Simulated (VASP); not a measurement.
Runs of VASP 6.6.1 on SiO2. The structure is that of space group P-6m2 (No. 187), or close to it. The cells are those of the table. 

```tsv
cell	smearing	gap on the mesh (eV)	largest force (eV/Å)
a = 2.798, b = 2.798, c = 32.000 Å, angles 90.0, 90.0, 120.0°, 3 atoms	fermi-dirac 0.02 eV	1.68	0.04
a = 2.720, b = 2.720, c = 32.000 Å, angles 90.0, 90.0, 120.0°, 3 atoms	gaussian 0.02 eV	(a)	0.04
a = 2.510, b = 2.510, c = 32.000 Å, angles 90.0, 90.0, 120.0°, 3 atoms	gaussian 0.02 eV	4.16	0.05
a = 2.615, b = 2.615, c = 32.000 Å, angles 90.0, 90.0, 120.0°, 3 atoms	gaussian 0.1 eV	3.36	0.05
a = 2.615, b = 2.615, c = 32.000 Å, angles 90.0, 90.0, 120.0°, 3 atoms	gaussian 0.02 eV	3.36	0.05
```

Alike in all rows: task single point; level PBE+D3(BJ); potentials or basis VASP PAW PBE potentials, release 64 (Si, O); no spin polarisation; k mesh 12 × 12 × 1; cutoff (eV) 520.

Q: Estimate the missing entries.

A: (a) 2.35.

A k mesh can miss the band edges.

Run times: 5 timed runs behind this (PBE+D3(BJ) single point; inputs of 3 atoms) took 96 s to 2.7 min of wall time each (median 2.1 min), on one MPI rank of Intel Xeon 8259CL. Launch command: `mpirun -np 1 vasp_std > vasp.out`. The hosts were shared with other jobs, which can slow a run.
